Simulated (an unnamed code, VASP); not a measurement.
**Ca2S3: VASP beside the unnamed code**

```
Ca S
1.0
     4.89649    0.00000    0.00000
    -2.44824    4.24048    0.00000
     0.00000    0.00000    5.72803
Ca S
2 3
Direct
  0.33333 0.66667 0.22242
  0.66667 0.33333 0.77758
  0.00000 0.00000 0.00000
  0.33333 0.66667 0.71328
  0.66667 0.33333 0.28672
```

Alike in both runs: functional PBE; k mesh 12 × 12 × 8; occupations gaussian, width 0.1 eV; no spin polarisation.

The unnamed code relaxed the structure, and its values are those at the end. VASP's run is a single point on that final structure, the one shown.

```csv
,VASP,unnamed code
version,VASP 6.6.1,unnamed code
potentials or method,"VASP PAW PBE potentials, release 64 (Ca_sv, S)","scalar-relativistic, plane waves, PAW"
plane-wave cutoff (eV),520,420
valence electrons in the cell,38,38
```

|  | VASP | unnamed code | unnamed code less VASP |
| --- | --- | --- | --- |
| gap on the k mesh at the Fermi level (eV) | none | none | - |
| pressure (GPa) | 0.1 | 0.0 | -0.11 |
| rms of the force components (eV/Å) | 0.003 | 0.003 | -0.0003 |

A gap of «none» marks a metal or a gap that the smearing closes.

How long it took:

|  | VASP | unnamed code |
| --- | --- | --- |
| wall time | not given | 32 s |
| run on | 1 core | 1 thread |
| processor | virtual AMD Turin | Intel Xeon 6975P-C (Granite Rapids) |
| launch command | `mpirun -np 1 vasp_std > vasp.out` | `dft run input.yaml --threads 1 --pin off --max-ram 2560MiB --backend cpu --events-out ev --progress --plain --runs-dir out` |

Each run was timed once on a shared host, so it is rough. The unnamed code's time covers its whole relaxation, of 3 steps. The unnamed code was a development build. These times show the scale of the cost.
